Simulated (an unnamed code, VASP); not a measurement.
# MgTl: VASP beside the unnamed code

The input POSCAR:

```
MgTl
1.0
    3.6400532447      0.0000000000      0.0000000000
    0.0000000000      3.6400532447      0.0000000000
    0.0000000000      0.0000000000      3.6400532447
Mg Tl
1 1
Direct
    0.0000000000      0.0000000000      0.0000000000
    0.5000000000      0.5000000000      0.5000000000
```

Contents of INCAR.step1:

```
  PREC = Accurate
  ENCUT = 660
  ISMEAR = 1
  SIGMA = 0.05
  LREAL = F
  LASPH = T
  NELM = 120
  NBANDS = 14
  GGA = PE
  ALGO = Normal
  EDIFF = 1E-5
  LWAVE = T
  LCHARG = F
  GGA_COMPAT = F
```

The input INCAR.step2:

```
  PREC = Accurate
  ENCUT = 660
  EDIFF = 1E-6
  ISMEAR = 1
  SIGMA = 0.05
  LREAL = F
  LASPH = T
  NELM = 120
  ALGO = Normal
  ISIF = 2
  LWAVE = F
  LCHARG = T
  METAGGA = R2SCAN
  LMIXTAU = T
  LELF = T
  LVHAR = T
  NBANDS = 14
  ISTART = 1
  GGA_COMPAT = F
```

The input KPOINTS:

```
Automatic mesh
0
Gamma
  8 8 8
```

Input for the unnamed code:

```yaml
crystal:
  lattice:
    - [3.6400532446906997, 0.0, 0.0]
    - [0.0, 3.6400532446906997, 0.0]
    - [0.0, 0.0, 3.6400532446906997]
  atoms:
    - { symbol: Mg, position: [0.0, 0.0, 0.0] }
    - { symbol: Tl, position: [0.5, 0.5, 0.5] }
basis:
  ecutwfc: 530.0
kpoints:
  mp_grid:
    grid: [8, 8, 8]
hamiltonian:
  xc: r2scan
  pseudopotentials:
    kind: paw
scf:
  convergence:
    dr2_threshold: 1.0e-09
  occupations:
    method: methfessel_paxton
    width: 0.05
output:
  stress: true
```

Alike in both runs: task single point; functional r2SCAN; k mesh 8 × 8 × 8; occupations methfessel-paxton of order 1, width 0.05 eV; no spin polarisation.

|  | VASP | unnamed code |
| --- | --- | --- |
| version | VASP 6.6.1 | unnamed code |
| potentials or method | VASP PAW PBE potentials, release 64 (Mg, Tl_d), cutoff 660 eV | plane waves, PAW |
| valence electrons in the cell | 15 | 23 |

VASP gave:

* pressure (GPa): -0.6

Question: What did the unnamed code give for the same quantities?

Answer: Pressure (GPa): -0.5.

VASP's potentials were made for PBE, not for r2SCAN. VASP's potentials hold 15 valence electrons a cell and the unnamed code's 23, so a difference there can come from the potentials and not from the codes. The unnamed code's warnings: stress scf threshold loose.

Neither program's run includes spin-orbit coupling.

How long it took:

|  | VASP | unnamed code |
| --- | --- | --- |
| wall time | not given | 4.6 s |
| run on | 1 core | 1 thread |
| processor | Intel Xeon 8481C | Arm Neoverse V1 |
| launch command | `mpirun -np 1 vasp_std > vasp.out` | not recorded |

Each time is that of a single run on a host shared with other jobs, which can slow it. A run may also have computed things that aren't shown. The unnamed code was a development build.
